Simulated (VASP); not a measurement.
Here is a VASP 6.6.1 calculation.

INCAR

```
ALGO = Normal
EDIFF = 1E-6
ENCUT = 600
GGA = PE
GGA_COMPAT = F
ISIF = 2
ISMEAR = 0
ISPIN = 2
LASPH = T
LCHARG = T
LELF = T
LORBIT = 11
LREAL = F
LVHAR = T
LWAVE = F
MAGMOM = 0 0 0 0 1 1
NBANDS = 24
NELM = 200
PREC = Accurate
SIGMA = 0.1
```

KPOINTS

```
k-points
0
Gamma
  6 6 4
```

POSCAR

```
B2N
1.0
    2.5847492551      0.0000000000      0.0000000000
   -1.2923746276      2.2384585173      0.0000000000
    0.0000000000      0.0000000000      6.8671169047
B N
4 2
Direct
    0.0000000000      0.0000000000      0.8730334004
    0.0000000000      0.0000000000      0.1269665996
    0.3333333333      0.6666666667      0.5728063430
    0.6666666667      0.3333333333      0.4271936570
    0.3333333333      0.6666666667      0.7860695684
    0.6666666667      0.3333333333      0.2139304316
```

Potentials or basis: VASP PAW PBE potentials, release 64 (B, N).

Command:

```sh
$ cat potpaw_PBE.64/B/POTCAR potpaw_PBE.64/N/POTCAR > POTCAR
$ mpirun -np 1 vasp_std > vasp.out
```

**Question.** What does it give for the largest force?

**Answer.** 0.319 eV/Å.

**Question.** What does it give for the site moments?

**Answer.** B +0.02, +0.09 (each value once); N +0.01 μB.

Stress tensor (GPa, compression positive):
```
 0.06  0.00  0.00
 0.00  0.06  0.00
 0.00  0.00 -1.21
```

Caveat: the k points lie up to 0.47 Å⁻¹ apart; a moment this small can come from the mesh or the smearing.

Cost: the PBE single point behind this (6 atoms in its input) needed 70 s of wall time on one MPI rank of Intel Xeon 8481C. The host was shared, so the time is rough.
